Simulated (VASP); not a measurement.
LaHfO: single point with PBE

Crystal: LaHfO.

```xyz
3
Lattice="3.7196 0.0000 0.0000 0.0000 3.7196 0.0000 0.0000 0.0000 4.3003" Properties=species:S:1:pos:R:3 pbc="T T T"
La    1.8598    1.8598    2.1501
Hf    0.0000    0.0000    0.0000
O     0.0000    0.0000    2.1501
```

The cell was generated, and may not be a known phase.

```yaml
Program: VASP 6.6.1
Task: single point
Functional: PBE
Potentials_or_basis: VASP PAW PBE potentials, release 64 (La, Hf_pv, O)
Cutoff: 600 eV
k_mesh: 10 × 10 × 8
Occupations: gaussian, width 0.1 eV
Spin: no spin polarisation
```

The pressure is -0.7 GPa. The band gap on the k mesh is zero (an odd number of electrons rules out a gap without spin polarisation).

Stress tensor (GPa, compression positive):
```
-0.34  0.00  0.00
 0.00 -0.34  0.00
 0.00  0.00 -1.51
```

Levels at points of the mesh, in eV from the Fermi level:
```tsv
k point	band 10	band 11	band 12	band 13	band 14	band 15	band 16	band 17
(0.00, 0.00, 0.00)	-5.02	-5.02	-4.47	-2.45	0.43	0.43	1.74	1.99
(0.50, 0.00, 0.00)	-6.17	-5.41	-1.74	-1.18	0.12	0.89	0.98	1.66
(0.50, 0.50, 0.00)	-4.73	-4.73	-2.06	-1.73	-1.73	1.51	1.51	1.86
(0.00, 0.00, 0.50)	-5.40	-5.40	-2.53	-0.98	-0.76	1.69	1.85	2.16
(0.50, 0.00, 0.50)	-6.88	-6.60	-2.88	-0.09	1.04	1.20	1.98	2.09
(0.50, 0.50, 0.50)	-5.12	-5.12	-1.13	-1.13	-0.08	1.53	1.53	1.94
```

Wall time 2.3 min on 1 thread of Intel(R) Xeon(R) Processor (Emerald Rapids), with other jobs on the host, peak memory 0.34 GiB.

Caveat: spin-orbit coupling is left out, which moves the levels of the heavy elements.
